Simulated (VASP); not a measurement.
Here is a VASP 6.6.1 calculation.

The input INCAR:

```
SYSTEM = TePt
PREC     = Accurate       ! precision mode
ENCUT    = 500            ! plane-wave cutoff, eV
EDIFF    = 1E-6           ! SCF threshold, eV
ISMEAR   = -1             ! smearing method
SIGMA    = 0.05           ! smearing width, eV
LREAL    = .False.        ! projectors in reciprocal space
LASPH    = .True.         ! aspherical terms in the spheres
NELM     = 120            ! most SCF steps
ALGO     = Normal         ! electronic algorithm
ISIF     = 2              ! what is computed and relaxed
LWAVE    = .False.        ! write WAVECAR
LCHARG   = .False.        ! write CHGCAR
NBANDS   = 15             ! bands
GGA_COMPAT= .False.
```

File KPOINTS:

```
regular mesh
0
Gamma
  11 11 11
  0 0 0
```

Contents of POSCAR:

```
TePt
1.0
    0.0000000000      2.9528166949      2.9528166949
    2.9528166949      0.0000000000      2.9528166949
    2.9528166949      2.9528166949      0.0000000000
Pt Te
1 1
Direct
    0.0000000000      0.0000000000      0.0000000000
    0.2500000000      0.2500000000      0.2500000000
```

Potentials or basis: VASP PAW LDA potentials, release 64 (Pt, Te).

Launch:

```sh
$ cat potpaw_LDA.64/Pt/POTCAR potpaw_LDA.64/Te/POTCAR > POTCAR
$ mpirun -np 1 vasp_std > vasp.out
```

Problem. Estimate the pressure.

Solution. 0.1 GPa.

Problem. Predict the band gap on the k mesh.

Solution. Zero (bands 8 and 9 overlap by 4.14 eV).

Caveat: spin-orbit coupling is left out, which moves the levels of the heavy elements.

The LDA single point behind this (2 atoms in its input) took 34 s on one MPI rank of Intel Xeon 8481C. The host was shared with other jobs, which can slow a run.
